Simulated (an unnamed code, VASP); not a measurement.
**Al3GaN4: VASP beside the unnamed code**

```
Al Ga N
1.0
    -5.04341    0.00000   -0.00011
     0.00000   -3.13007    0.00000
    -0.00647    0.00000   10.83598
Al Ga N
6 2 8
Direct
  0.49977 0.50000 0.08366
  0.49977 0.50000 0.58366
  0.99908 0.50000 0.41740
  0.99908 0.50000 0.91740
  0.99891 0.00000 0.16585
  0.99891 0.00000 0.66585
  0.50058 0.00000 0.33310
  0.50058 0.00000 0.83310
  0.88883 0.00000 0.33316
  0.88883 0.00000 0.83316
  0.87755 0.50000 0.08358
  0.87755 0.50000 0.58358
  0.37488 0.50000 0.42010
  0.37488 0.50000 0.92010
  0.37681 0.00000 0.16315
  0.37681 0.00000 0.66315
```

Alike in both runs: task single point; functional PBEsol; k mesh 5 × 7 × 2; occupations gaussian, width 0.05 eV; no spin polarisation.

|  | VASP | unnamed code |
| --- | --- | --- |
| version | VASP 6.6.1 | unnamed code |
| potentials or method | VASP PAW PBE potentials, release 64 (Al, Ga_d, N) | scalar-relativistic, plane waves, PAW |
| plane-wave cutoff (eV) | 520 | 420 |
| valence electrons in the cell | 84 | 84 |

```csv
,VASP,unnamed code,unnamed code less VASP
gap on the k mesh at the Fermi level (eV),3.50,3.48,-0.017
least direct gap on the mesh (eV),3.50,3.48,-0.017
pressure (GPa),0.0,0.0,+0.06
rms of the force components (eV/Å),0.005,0.001,-0.0033
```

VASP's potentials were made for PBE, not for PBEsol. Atom by atom the forces differ by 0.004 eV/Å (rms over components).

How long it took:

|  | VASP | unnamed code |
| --- | --- | --- |
| wall time | not given | 5.6 s |
| run on | 1 core | 2 threads |
| processor | Intel Xeon Platinum 8259CL (Skylake/Cascade Lake) | Intel Xeon 6975P-C (Granite Rapids) |
| launch command | `mpirun -np 1 vasp_std > vasp.out` | `dft run input.yaml --threads 2 --pin off --max-ram 5120MiB --backend cpu --events-out ev --progress --plain --runs-dir out` |

Each time is that of a single run on a host shared with other jobs, which can slow it. A run may also have computed things that aren't shown. The unnamed code was a development build. These times show the scale of the cost.
